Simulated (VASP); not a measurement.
# MgS (I-4m2) in VASP: single point with PBEsol

Aim: the single point of MgS with PBEsol.

All numbers are computed with VASP 6.6.1; they aren't measurements. Logs are shortened: lines on timing, memory, paths and dates and some standing lists are left out, and cuts for length are marked.

### 1 The cell of the first run

Symmetry: I-4m2, No. 119, tetragonal system. Conventional cell: a = 4.119 Å, b = 4.119 Å, c = 5.516 Å, α = 90.00°, β = 90.00°, γ = 90.00°. Within 3.3 Å of Mg (site symmetry -4m2) lie 4 S at 2.48 Å. Within 3.3 Å of S (site symmetry -4m2) lie 4 Mg at 2.48 Å.

### 2 Single point, PBEsol

Contents of INCAR:

```
ALGO = Normal ; EDIFF = 1E-6
ENCUT = 600 ; GGA = PS
GGA_COMPAT = False ; ISIF = 2
ISMEAR = 0 ; LASPH = True
LCHARG = False ; LREAL = False
LWAVE = False ; NBANDS = 16
NELM = 120 ; PREC = Accurate
SIGMA = 0.02
```

Contents of KPOINTS:

```
k-points
0
Gamma
  6 6 4
```

Contents of POSCAR:

```
MgS
1.0
    4.1189890110      0.0000000000      0.0000000000
    0.0000000000      4.1189890110      0.0000000000
    0.0000000000      0.0000000000      5.5164121918
Mg S
2 2
Direct
    0.0000000000      0.0000000000      0.0000000000
    0.5000000000      0.5000000000      0.5000000000
    0.0000000000      0.5000000000      0.2500000000
    0.5000000000      1.0000000000      0.7500000000
```

Potentials or basis: VASP PAW PBE potentials, release 64 (Mg, S).

Launch:

```bash
> cat potpaw_PBE.64/Mg/POTCAR potpaw_PBE.64/S/POTCAR > POTCAR
> mpirun -np 1 vasp_std > vasp.out
```

OUTCAR:

```text
EDIFF = 1E-6
   ENCUT = 600
   GGA = PS
   ISIF = 2
   ISMEAR = 0
   LASPH = True
   LREAL = False
   NELM = 120
   PREC = Accurate

 ion  position               nearest neighbor table
   1  0.000  0.000  0.000-   3 2.48   4 2.48   3 2.48   4 2.48
   2  0.500  0.500  0.500-   3 2.48   4 2.48   4 2.48   3 2.48
   3  0.000  0.500  0.250-   1 2.48   2 2.48   1 2.48   2 2.48
   4  0.500  0.000  0.750-   1 2.48   2 2.48   2 2.48   1 2.48

  LATTYP: Found a simple tetragonal cell.
 ALAT       =     4.1189890110
 C/A-ratio  =     1.3392636341

  Lattice vectors:

 A1 = (   4.1189890110,   0.0000000000,   0.0000000000)
 A2 = (   0.0000000000,   4.1189890110,   0.0000000000)
 A3 = (   0.0000000000,   0.0000000000,   5.5164121918)

Analysis of symmetry for initial positions (statically):
=====================================================================
 Subroutine PRICEL returns following result:

  LATTYP: Found a body centered tetragonal cell.
 ALAT       =     4.1189890110
 C/A-ratio  =     1.3392636341

  Lattice vectors:

 A1 = (  -2.0594945055,  -2.0594945055,  -2.7582060959)
 A2 = (   2.0594945055,   2.0594945055,  -2.7582060959)
 A3 = (   2.0594945055,  -2.0594945055,   2.7582060959)

   2 primitive cells build up your supercell.

 Routine SETGRP: Setting up the symmetry group for a
 simple tetragonal supercell.

 Subroutine GETGRP returns: Found  8 space group operations
 (whereof  8 operations were pure point group operations)
 out of a pool of 16 trial point group operations.

The static configuration has the point symmetry D_2d.

Analysis of symmetry for dynamics (positions and initial velocities):
=====================================================================
 Subroutine PRICEL returns following result:

  LATTYP: Found a body centered tetragonal cell.
 ALAT       =     4.1189890110
 C/A-ratio  =     1.3392636341

  Lattice vectors:

 A1 = (  -2.0594945055,  -2.0594945055,  -2.7582060959)
 A2 = (   2.0594945055,   2.0594945055,  -2.7582060959)
 A3 = (   2.0594945055,  -2.0594945055,   2.7582060959)

   2 primitive cells build up your supercell.

 Routine SETGRP: Setting up the symmetry group for a
 simple tetragonal supercell.

 Subroutine GETGRP returns: Found  8 space group operations
 (whereof  8 operations were pure point group operations)
 out of a pool of 16 trial point group operations.

The dynamic configuration has the point symmetry D_2d.

 Subroutine INISYM returns: Found  8 space group operations
 (whereof  8 operations are pure point group operations),
 and found     2 'primitive' translations

----------------------------------------------------------------------------------------

                                     Primitive cell

  volume of cell :      46.7959

  direct lattice vectors                    reciprocal lattice vectors
    -2.059494506 -2.059494506 -2.758206096     0.000000000 -0.242778021 -0.181277244
     2.059494506  2.059494506 -2.758206096     0.242778021 -0.000000000 -0.181277244
     2.059494506 -2.059494506  2.758206096     0.242778021 -0.242778021  0.000000000

  length of vectors
     4.011325978  4.011325978  4.011325978     0.302989450  0.302989450  0.343339970

  position of ions in fractional coordinates (direct lattice)
     0.000000000  0.000000000  0.000000000
     0.250000000  0.750000000  0.500000000

  ion indices of the primitive-cell ions
   primitive index   ion index
                 1           1
                 2           3

----------------------------------------------------------------------------------------

 KPOINTS: k-points

Automatic generation of k-mesh.
 Grid dimensions read from file:
 generate k-points for:    6    6    4

 Generating k-lattice:

  Cartesian coordinates                     Fractional coordinates (reciprocal lattice)
     0.040463003  0.000000000  0.000000000     0.166666667  0.000000000  0.000000000
     0.000000000  0.040463003  0.000000000     0.000000000  0.166666667  0.000000000
     0.000000000  0.000000000  0.045319311     0.000000000  0.000000000  0.250000000

  Length of vectors
     0.040463003  0.040463003  0.045319311

  Shift w.r.t. Gamma in fractional coordinates (k-lattice)
     0.000000000  0.000000000  0.000000000

 Subroutine IBZKPT returns following result:
 ===========================================

 Found     30 irreducible k-points:

 Following reciprocal coordinates:
            Coordinates               Weight
  0.000000  0.000000  0.000000      1.000000
  0.166667  0.000000  0.000000      4.000000
  0.333333  0.000000  0.000000      4.000000
  0.500000  0.000000  0.000000      2.000000
  0.166667  0.166667  0.000000      4.000000
  0.333333  0.166667  0.000000      8.000000
[... 16 lines left out ...]
  0.333333  0.000000  0.500000      4.000000
  0.500000  0.000000  0.500000      2.000000
 [... further k-points ...]
   k-points           NKPTS =     30   k-points in BZ     NKDIM =     30   number of bands    NBANDS=     16
   number of dos      NEDOS =    301   number of ions     NIONS =      4
   total plane-waves  NPLWV =  62208
   dimension x,y,z NGX =    36 NGY =   36 NGZ =   48
   dimension x,y,z NGXF=    72 NGYF=   72 NGZF=   96
   ions per type =               2   2
   NGX,Y,Z   is equivalent  to a cutoff of  14.53, 14.53, 14.47 a.u.
   NGXF,Y,Z  is equivalent  to a cutoff of  29.06, 29.06, 28.93 a.u.
 SYSTEM =  unknown system
   PREC   = accura    normal or accurate (medium, high low for compatibility)
   ISTART =      0    job   : 0-new  1-cont  2-samecut
   ICHARG =      2    charge: 1-file 2-atom 10-const
   ISPIN  =      1    spin polarized calculation?
   LNONCOLLINEAR =      F non collinear calculations
   LSORBIT =      F    spin-orbit coupling
   LASPH  =      T    aspherical Exc in radial PAW
   ENCUT  =  600.0 eV  44.10 Ry    6.64 a.u.   8.23  8.23 11.02*2*pi/ulx,y,z
   NELM   =    120;   NELMIN=  2; NELMDL= -5     # of ELM steps
   EDIFF  = 0.1E-05   stopping-criterion for ELM
   LREAL  =      F    real-space projection
   EDIFFG = 0.1E-04   stopping-criterion for IOM
   NSW    =      0    number of steps for IOM
   IBRION =     -1    ionic relax: 0-MD 1-quasi-New 2-CG
   NFREE  =      0    steps in history (QN), initial steepest desc. (CG)
   ISIF   =      2    stress and relaxation
   ISYM   =      2    0-nonsym 1-usesym 2-fastsym
   POTIM  = 0.5000    time-step for ionic-motion
   TEBEG  =    0.0;   TEEND  =   0.0 temperature during run
   PSTRESS=    0.0 pullay stress
   NELECT =      16.0000    total number of electrons
   NUPDOWN=      -1.0000    fix difference up-down
   EMIN   =  10.00;   EMAX   =-10.00  energy-range for DOS
   EFERMI =   0.00;   METHOD = LEGACY
   ISMEAR =     0;   SIGMA  =   0.02  broadening in eV -4-tet -1-fermi 0-gaus
   EFERMI_NEDOS =   21; number of points for ismear=-14 and -15
   IALGO  =     38    algorithm
   IMIX   =      4    mixing-type and parameters
     AMIX     =   0.40;   BMIX     =  1.00
     AMIX_MAG =   1.60;   BMIX_MAG =  1.00
  volume/ion in A,a.u.               =      23.40       157.90
  Fermi-wavevector in a.u.,A,eV,Ry     =   0.908592  1.716990 11.232142  0.825539
  Thomas-Fermi vector in A             =   2.032536
   LORBIT       =      0    0 simple, 1 ext, 2 COOP (PROOUT), +10 PAW based schemes
   GGA     = PS    functional components
   LHFCALC =     F    Hartree Fock is set to
   AEXX    =    0.0000 exact exchange contribution
   IVDW    =     0    specifies the selected vdW correction
   LEPSILON=     F    determine dielectric tensor
   LRPA    =     F    only Hartree local field effects (RPA)
 non-spin polarized calculation
 Gauss-broadening in eV      SIGMA  =   0.02
  energy-cutoff  :      600.00
  volume of cell :       93.59
 maximum number of plane-waves:      3152
 NGX is ok and might be reduce to    36

 number of electron      16.0000002 magnetization

 Free energy of the ion-electron system (eV)
  ---------------------------------------------------
  ext. energy  EPLUGINS =         0.00000000
  ---------------------------------------------------
  free energy    TOTEN  =       -17.80259732 eV

  energy without entropy =      -17.80259732  energy(sigma->0) =      -17.80259732

 E-fermi :   0.9908     XC(G=0):  -8.4605

 val. band max:        0.9019507194   @ k =   0.0000   0.0000   0.0000
 cond. band min:       3.9543491882   @ k =   0.0000   0.0000   0.0000
 fundamental gap:      3.0523984688
 Fermi energy:         0.9907829937

 k-point     1 :       0.0000    0.0000    0.0000
  band No.  band energies     occupation
      1     -10.3517      2.00000
      2      -9.4418      2.00000
      3      -1.7794      2.00000
      4      -0.3586      2.00000
      5      -0.3586      2.00000
      6       0.7773      2.00000
[... 8 lines left out ...]
     15      11.0928      0.00000
     16      11.9467      0.00000

 k-point     2 :       0.1667    0.0000    0.0000
  band No.  band energies     occupation
      1     -10.2563      2.00000
      2      -9.4532      2.00000
      3      -1.6373      2.00000
      4      -0.7697      2.00000
      5      -0.2578      2.00000
      6       0.0855      2.00000
[... 8 lines left out ...]
     15      10.3237      0.00000
     16      11.0787      0.00000

 k-point     3 :       0.3333    0.0000    0.0000
  band No.  band energies     occupation
      1     -10.0101      2.00000
      2      -9.5275      2.00000
      3      -1.5177      2.00000
      4      -1.0340      2.00000
      5      -0.9403      2.00000
      6       0.0099      2.00000
[... 8 lines left out ...]
     15       9.7874      0.00000
     16       9.8516      0.00000
[... 362 lines left out ...]
 k-point    23 :       0.3333    0.0000    0.5000
  band No.  band energies     occupation
      1      -9.7615      2.00000
      2      -9.7615      2.00000
      3      -1.9609      2.00000
      4      -1.9609      2.00000
      5       0.3131      2.00000
      6       0.3131      2.00000
[... 8 lines left out ...]
     15       9.0312      0.00000
     16       9.0312      0.00000

 k-point    24 :       0.5000    0.0000    0.5000
  band No.  band energies     occupation
      1      -9.7025      2.00000
      2      -9.7025      2.00000
      3      -2.2620      2.00000
      4      -2.2620      2.00000
      5       0.3712      2.00000
      6       0.3712      2.00000
[... 8 lines left out ...]
     15       9.1057      0.00000
     16       9.1057      0.00000

 [... further k-points ...]

------------------------ aborting loop because EDIFF is reached ----------------------------------------

  FORCE on cell =-STRESS in cart. coord.  units (eV):
  Direction    XX          YY          ZZ          XY          YZ          ZX
  --------------------------------------------------------------------------------------
  -------------------------------------------------------------------------------------
  Total       -1.4192033     -1.4192033     -0.8383398      0.0000000      0.0000000      0.0000000
  in kB      -24.2950175    -24.2950175    -14.3513477      0.0000000      0.0000000      0.0000000
  external PRESSURE =     -20.9804609 kB  Pullay stress =       0.0000000 kB

 VOLUME and BASIS-vectors are now :
 -----------------------------------------------------------------------------
  energy-cutoff  :      600.00
  volume of cell :       93.59
      direct lattice vectors                 reciprocal lattice vectors
     4.118989011  0.000000000  0.000000000     0.242778021  0.000000000  0.000000000
     0.000000000  4.118989011  0.000000000     0.000000000  0.242778021  0.000000000
     0.000000000  0.000000000  5.516412192     0.000000000  0.000000000  0.181277244

 POSITION                                       TOTAL-FORCE (eV/Angst)
 -----------------------------------------------------------------------------------
      0.00000      0.00000      0.00000         0.000000     -0.000000      0.000000
      2.05949      2.05949      2.75821        -0.000000     -0.000000      0.000000
      0.00000      2.05949      1.37910         0.000000      0.000000     -0.000000
      2.05949      0.00000      4.13731         0.000000      0.000000      0.000000
 -----------------------------------------------------------------------------------
    total drift:                                0.000000     -0.000000     -0.000000

  FREE ENERGIE OF THE ION-ELECTRON SYSTEM (eV)
  ---------------------------------------------------
  free  energy   TOTEN  =       -17.8025973172 eV

  energy  without entropy=      -17.8025973172  energy(sigma->0) =      -17.80259732
```

Run time: 42 s. Hardware: 1 thread of Intel Xeon 8481C, shared host; peak memory 0.26 GiB.

What came out:

```yaml
Free_energy: -17.8026 eV
Pressure: -2.1 GPa
Band_gap_on_the_k_mesh: 3.05 eV
```

Levels at points of the mesh, in eV from the valence-band top:
```csv
k point,band 4,band 5,band 6,band 7,band 8,band 9,band 10,band 11,band 12,band 13
"(0.00, 0.00, 0.00)",-1.26,-1.26,-0.12,-0.12,0.00,3.05,3.59,5.15,7.71,7.71
"(0.50, 0.00, 0.00)",-2.43,-1.35,-1.35,-0.56,-0.56,5.92,5.92,6.42,6.42,7.93
"(0.50, 0.50, 0.00)",-2.93,-1.02,-1.02,-1.00,-1.00,3.69,3.69,5.55,5.55,10.42
"(0.00, 0.00, 0.50)",-1.75,-0.75,-0.75,-0.75,-0.75,4.94,4.94,6.10,6.10,8.51
"(0.50, 0.00, 0.50)",-3.16,-0.53,-0.53,-0.28,-0.28,4.76,4.76,7.16,7.16,7.72
"(0.50, 0.50, 0.50)",-2.37,-1.88,-1.88,-1.39,-1.39,5.51,5.51,7.72,7.72,8.06
```

Caveat: the PAW data sets were made with another functional, which shifts forces and pressure a little.
